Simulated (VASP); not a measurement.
# KAl (R-3m) in VASP: single point with PBE

Aim: the single point of KAl with PBE.

Everything below comes from runs of VASP 6.6.1. Logs are shortened: lines on timing, memory, paths and dates and some standing lists are left out, and cuts for length are marked.

### Step 1. The cell of the first run

The structure is trigonal, space group R-3m (No. 166). The conventional cell has a = 4.159 Å, b = 4.159 Å, c = 17.019 Å, α = 90.00°, β = 90.00°, γ = 120.00°. Within 4.9 Å of K (site symmetry -3m) lie 6 Al at 3.72 Å and 6 K at 4.16 Å. Within 4.9 Å of Al (site symmetry -3m) lie 6 K at 3.72 Å and 6 Al at 4.16 Å.

The cell was generated, and may not be a known phase.

### Step 2. Single point, PBE

File INCAR:

```
PREC     = Accurate       # precision mode
ENCUT    = 500            # plane-wave cutoff, eV
EDIFF    = 1E-6           # SCF threshold, eV
ISMEAR   = 0              # smearing method
SIGMA    = 0.1            # smearing width, eV
LREAL    = F              # projectors in reciprocal space
LASPH    = T              # aspherical terms in the spheres
NELM     = 120            # most SCF steps
ALGO     = Normal         # electronic algorithm
ISIF     = 2              # what is computed and relaxed
LWAVE    = F              # write WAVECAR
LCHARG   = F              # write CHGCAR
GGA      = PE             # functional
NBANDS   = 13             # bands
GGA_COMPAT= F
```

File KPOINTS:

```
regular mesh
0
Gamma
  6 6 6
```

File POSCAR:

```
KAl
1.0
    2.0795036400      1.2006019900      5.6730167500
   -2.0795036400      1.2006019900      5.6730167500
    0.0000000000     -2.4012039700      5.6730167500
K Al
1 1
Direct
    0.0000000000      0.0000000000      0.0000000000
    0.5000000000      0.5000000000      0.5000000000
```

Potentials or basis: VASP PAW PBE potentials, release 64 (K_sv, Al).

Run with:

```
$ cat potpaw_PBE.64/K_sv/POTCAR potpaw_PBE.64/Al/POTCAR > POTCAR
$ mpirun -np 1 vasp_std > vasp.out
```

OUTCAR:

```text
PREC = Accurate
   ENCUT = 500
   EDIFF = 1E-6
   ISMEAR = 0
   LREAL = F
   LASPH = T
   NELM = 120
   ISIF = 2
   GGA = PE

 ion  position               nearest neighbor table
   1  0.000  0.000  0.000-
   2  0.500  0.500  0.500-

  LATTYP: Found a trigonal (rhomboedric) cell.
 ALAT       =     6.1602678167
 COS(alpha) =     0.7720969282

  Lattice vectors:

 A1 = (   2.0795036400,   1.2006019900,   5.6730167500)
 A2 = (  -2.0795036400,   1.2006019900,   5.6730167500)
 A3 = (   0.0000000000,  -2.4012039700,   5.6730167500)

Analysis of symmetry for initial positions (statically):
=====================================================================
 Subroutine PRICEL returns:
 Original cell was already a primitive cell.

 Routine SETGRP: Setting up the symmetry group for a
 trigonal (rhombohedral) supercell.

 Subroutine GETGRP returns: Found 12 space group operations
 (whereof 12 operations were pure point group operations)
 out of a pool of 12 trial point group operations.

The static configuration has the point symmetry D_3d.

Analysis of symmetry for dynamics (positions and initial velocities):
=====================================================================
 Subroutine PRICEL returns:
 Original cell was already a primitive cell.

 Routine SETGRP: Setting up the symmetry group for a
 trigonal (rhombohedral) supercell.

 Subroutine GETGRP returns: Found 12 space group operations
 (whereof 12 operations were pure point group operations)
 out of a pool of 12 trial point group operations.

The dynamic configuration has the point symmetry D_3d.

 Subroutine INISYM returns: Found 12 space group operations
 (whereof 12 operations are pure point group operations),
 and found     1 'primitive' translations

----------------------------------------------------------------------------------------

                                     Primitive cell

  volume of cell :      84.9814

  direct lattice vectors                    reciprocal lattice vectors
     2.079503640  1.200601990  5.673016750     0.240441993  0.138819249  0.058757685
    -2.079503640  1.200601990  5.673016750    -0.240441993  0.138819249  0.058757685
     0.000000000 -2.401203970  5.673016750     0.000000000 -0.277638499  0.058757686

  length of vectors
     6.160267817  6.160267817  6.160267815     0.283787952  0.283787952  0.283787952

  position of ions in fractional coordinates (direct lattice)
     0.000000000  0.000000000  0.000000000
     0.500000000  0.500000000  0.500000000

  ion indices of the primitive-cell ions
   primitive index   ion index
                 1           1
                 2           2

----------------------------------------------------------------------------------------

 KPOINTS: regular mesh

Automatic generation of k-mesh.
 Grid dimensions read from file:
 generate k-points for:    6    6    6

 Generating k-lattice:

  Cartesian coordinates                     Fractional coordinates (reciprocal lattice)
     0.040073666  0.023136542  0.009792948     0.166666667 -0.000000000  0.000000000
    -0.040073666  0.023136542  0.009792948    -0.000000000  0.166666667  0.000000000
     0.000000000 -0.046273083  0.009792948     0.000000000  0.000000000  0.166666667

  Length of vectors
     0.047297992  0.047297992  0.047297992

  Shift w.r.t. Gamma in fractional coordinates (k-lattice)
     0.000000000  0.000000000  0.000000000

 Subroutine IBZKPT returns following result:
 ===========================================

 Found     32 irreducible k-points:

 Following reciprocal coordinates:
            Coordinates               Weight
  0.000000  0.000000  0.000000      1.000000
  0.166667  0.000000  0.000000      6.000000
  0.333333  0.000000  0.000000      6.000000
  0.500000  0.000000  0.000000      3.000000
  0.166667  0.166667  0.000000      6.000000
  0.333333  0.166667  0.000000     12.000000
[... 16 lines left out ...]
  0.500000  0.500000  0.166667      6.000000
 -0.333333  0.500000  0.166667     12.000000
 [... further k-points ...]
   k-points           NKPTS =     32   k-points in BZ     NKDIM =     32   number of bands    NBANDS=     13
   number of dos      NEDOS =    301   number of ions     NIONS =      2
   total plane-waves  NPLWV = 110592
   dimension x,y,z NGX =    48 NGY =   48 NGZ =   48
   dimension x,y,z NGXF=    96 NGYF=   96 NGZF=   96
   ions per type =               1   1
   NGX,Y,Z   is equivalent  to a cutoff of  12.95, 12.95, 12.95 a.u.
   NGXF,Y,Z  is equivalent  to a cutoff of  25.91, 25.91, 25.91 a.u.
 SYSTEM =  unknown system
   PREC   = accura    normal or accurate (medium, high low for compatibility)
   ISTART =      0    job   : 0-new  1-cont  2-samecut
   ICHARG =      2    charge: 1-file 2-atom 10-const
   ISPIN  =      1    spin polarized calculation?
   LNONCOLLINEAR =      F non collinear calculations
   LSORBIT =      F    spin-orbit coupling
   LASPH  =      T    aspherical Exc in radial PAW
   ENCUT  =  500.0 eV  36.75 Ry    6.06 a.u.  11.23 11.23 11.23*2*pi/ulx,y,z
   NELM   =    120;   NELMIN=  2; NELMDL= -5     # of ELM steps
   EDIFF  = 0.1E-05   stopping-criterion for ELM
   LREAL  =      F    real-space projection
[... 7 lines left out ...]
   TEBEG  =    0.0;   TEEND  =   0.0 temperature during run
   PSTRESS=    0.0 pullay stress
   NELECT =      12.0000    total number of electrons
   NUPDOWN=      -1.0000    fix difference up-down
   EMIN   =  10.00;   EMAX   =-10.00  energy-range for DOS
   EFERMI =   0.00;   METHOD = LEGACY
   ISMEAR =     0;   SIGMA  =   0.10  broadening in eV -4-tet -1-fermi 0-gaus
   EFERMI_NEDOS =   21; number of points for ismear=-14 and -15
   IALGO  =     38    algorithm
   IMIX   =      4    mixing-type and parameters
     AMIX     =   0.40;   BMIX     =  1.00
     AMIX_MAG =   1.60;   BMIX_MAG =  1.00
  volume/ion in A,a.u.               =      42.49       286.74
  Fermi-wavevector in a.u.,A,eV,Ry     =   0.852499  1.610990  9.888097  0.726755
  Thomas-Fermi vector in A             =   1.968797
   LORBIT       =      0    0 simple, 1 ext, 2 COOP (PROOUT), +10 PAW based schemes
   GGA     = PE    functional components
   LHFCALC =     F    Hartree Fock is set to
   AEXX    =    0.0000 exact exchange contribution
   IVDW    =     0    specifies the selected vdW correction
   LEPSILON=     F    determine dielectric tensor
   LRPA    =     F    only Hartree local field effects (RPA)
 non-spin polarized calculation
 Gauss-broadening in eV      SIGMA  =   0.10
  energy-cutoff  :      500.00
  volume of cell :       84.98
 maximum number of plane-waves:      2178
 NGX is ok and might be reduce to    48

 number of electron      12.0000000 magnetization

 Free energy of the ion-electron system (eV)
  ---------------------------------------------------
  ext. energy  EPLUGINS =         0.00000000
  ---------------------------------------------------
  free energy    TOTEN  =        -3.46326393 eV

  energy without entropy =       -3.45276141  energy(sigma->0) =       -3.45801267

 E-fermi :   0.9795     XC(G=0):  -7.0677

 val. band max:        0.9596978726   @ k =  -0.1667   0.1667   0.1667
 cond. band min:       1.0073198195   @ k =   0.1667   0.0000   0.0000
 fundamental gap:      0.0476219468
 Fermi energy:         0.9794748600

 k-point     1 :       0.0000    0.0000    0.0000
  band No.  band energies     occupation
      1     -30.2826      2.00000
      2     -13.7416      2.00000
      3     -13.7303      2.00000
      4     -13.7303      2.00000
      5      -4.4208      2.00000
      6       1.0116      0.65009
      7       1.9248      0.00000
      8       5.0030      0.00000
      9       5.0030      0.00000
     10       6.0491      0.00000
     11       6.0491      0.00000
     12       6.9243      0.00000
     13       6.9246      0.00000

 k-point     2 :       0.1667    0.0000    0.0000
  band No.  band energies     occupation
      1     -30.2792      2.00000
      2     -13.7765      2.00000
      3     -13.7406      2.00000
      4     -13.7341      2.00000
      5      -4.1238      2.00000
      6       1.0073      0.69374
      7       2.4551      0.00000
      8       3.1966      0.00000
      9       4.3688      0.00000
     10       5.3094      0.00000
     11       6.3787      0.00000
     12       6.7279      0.00000
     13       7.6576      0.00000

 k-point     3 :       0.3333    0.0000    0.0000
  band No.  band energies     occupation
      1     -30.2723      2.00000
      2     -13.8665      2.00000
      3     -13.7610      2.00000
      4     -13.7192      2.00000
      5      -3.3182      2.00000
      6       0.9418      1.40548
      7       1.1763      0.00537
      8       3.5914      0.00000
      9       3.6490      0.00000
     10       4.4959      0.00000
     11       6.3795      0.00000
     12       7.1987      0.00000
     13       7.2440      0.00000

 k-point     4 :       0.5000    0.0000    0.0000
  band No.  band energies     occupation
      1     -30.2688      2.00000
      2     -13.9105      2.00000
      3     -13.7711      2.00000
      4     -13.7117      2.00000
      5      -2.6167      2.00000
      6      -0.2501      2.00000
      7       1.3096      0.00000
      8       3.3869      0.00000
      9       3.9925      0.00000
     10       4.5585      0.00000
     11       6.1374      0.00000
     12       6.7482      0.00000
     13       8.1828      0.00000

 k-point     5 :       0.1667    0.1667    0.0000
  band No.  band energies     occupation
      1     -30.2792      2.00000
      2     -13.7763      2.00000
      3     -13.7407      2.00000
      4     -13.7349      2.00000
      5      -4.1013      2.00000
      6       0.7636      1.99774
      7       2.7451      0.00000
      8       3.2452      0.00000
      9       4.4163      0.00000
     10       5.1595      0.00000
     11       6.5096      0.00000
     12       6.6081      0.00000
     13       7.3794      0.00000
[... 257 lines left out ...]
 k-point    22 :      -0.1667    0.3333    0.1667
  band No.  band energies     occupation
      1     -30.2688      2.00000
      2     -13.8869      2.00000
      3     -13.7951      2.00000
      4     -13.7120      2.00000
      5      -2.7650      2.00000
      6       0.4280      2.00000
      7       1.5697      0.00000
      8       2.1762      0.00000
      9       3.7601      0.00000
     10       4.4501      0.00000
     11       6.1392      0.00000
     12       7.1395      0.00000
     13       7.9135      0.00000

 k-point    23 :       0.5000    0.5000    0.1667
  band No.  band energies     occupation
      1     -30.2722      2.00000
      2     -13.8655      2.00000
      3     -13.7613      2.00000
      4     -13.7232      2.00000
      5      -3.2077      2.00000
      6       0.4733      2.00000
      7       1.1369      0.02601
      8       3.8173      0.00000
      9       3.9583      0.00000
     10       5.1342      0.00000
     11       6.2442      0.00000
     12       6.6736      0.00000
     13       6.8097      0.00000

 k-point    24 :      -0.3333    0.5000    0.1667
  band No.  band energies     occupation
      1     -30.2688      2.00000
      2     -13.8863      2.00000
      3     -13.7954      2.00000
      4     -13.7140      2.00000
      5      -2.7069      2.00000
      6       0.5245      2.00000
      7       1.1321      0.03090
      8       2.1672      0.00000
      9       3.8610      0.00000
     10       5.1977      0.00000
     11       5.8975      0.00000
     12       6.5991      0.00000
     13       7.9672      0.00000

 [... further k-points ...]

------------------------ aborting loop because EDIFF is reached ----------------------------------------

  FORCE on cell =-STRESS in cart. coord.  units (eV):
  Direction    XX          YY          ZZ          XY          YZ          ZX
  --------------------------------------------------------------------------------------
  -------------------------------------------------------------------------------------
  Total       -1.0558645     -1.0558645     -0.1792177      0.0000000     -0.0000000      0.0000000
  in kB      -19.9064912    -19.9064913     -3.3788385      0.0000000     -0.0000000      0.0000000
  external PRESSURE =     -14.3972737 kB  Pullay stress =       0.0000000 kB

 VOLUME and BASIS-vectors are now :
 -----------------------------------------------------------------------------
  energy-cutoff  :      500.00
  volume of cell :       84.98
      direct lattice vectors                 reciprocal lattice vectors
     2.079503640  1.200601990  5.673016750     0.240441993  0.138819249  0.058757685
    -2.079503640  1.200601990  5.673016750    -0.240441993  0.138819249  0.058757685
     0.000000000 -2.401203970  5.673016750     0.000000000 -0.277638499  0.058757686

 POSITION                                       TOTAL-FORCE (eV/Angst)
 -----------------------------------------------------------------------------------
      0.00000      0.00000      0.00000         0.000000      0.000000     -0.000000
      0.00000      0.00000      8.50953         0.000000      0.000000      0.000000
 -----------------------------------------------------------------------------------
    total drift:                               -0.000000     -0.000000     -0.000000

  FREE ENERGIE OF THE ION-ELECTRON SYSTEM (eV)
  ---------------------------------------------------
  free  energy   TOTEN  =        -3.4632639288 eV

  energy  without entropy=       -3.4527614114  energy(sigma->0) =       -3.45801267
```

It took 41 s on 1 thread of Intel Xeon (Emerald Rapids), shared host; peak memory 0.32 GiB.

Results:

```yaml
Free_energy: -3.4633 eV
Pressure: -1.4 GPa
Band_gap_on_the_k_mesh: zero (bands 6 and 7 overlap by 0.45 eV)
```

Stress tensor (GPa, compression positive):
```
-1.99  0.00  0.00
 0.00 -1.99  0.00
 0.00  0.00 -0.34
```

Levels at points of the mesh, in eV from the Fermi level:
```
           k point  band 4  band 5  band 6  band 7  band 8  band 9
(0.00, 0.00, 0.00)  -14.71   -5.40    0.03    0.95    4.02    4.02
(0.50, 0.00, 0.00)  -14.69   -3.60   -1.23    0.33    2.41    3.01
(0.50, 0.50, 0.00)  -14.69   -3.70   -0.87    0.56    1.82    2.67
(0.50, 0.50, 0.50)  -14.71   -5.02   -1.91    3.51    3.51    3.80
```

The gap in the log of VASP goes by the Fermi energy; the results here count the filled bands.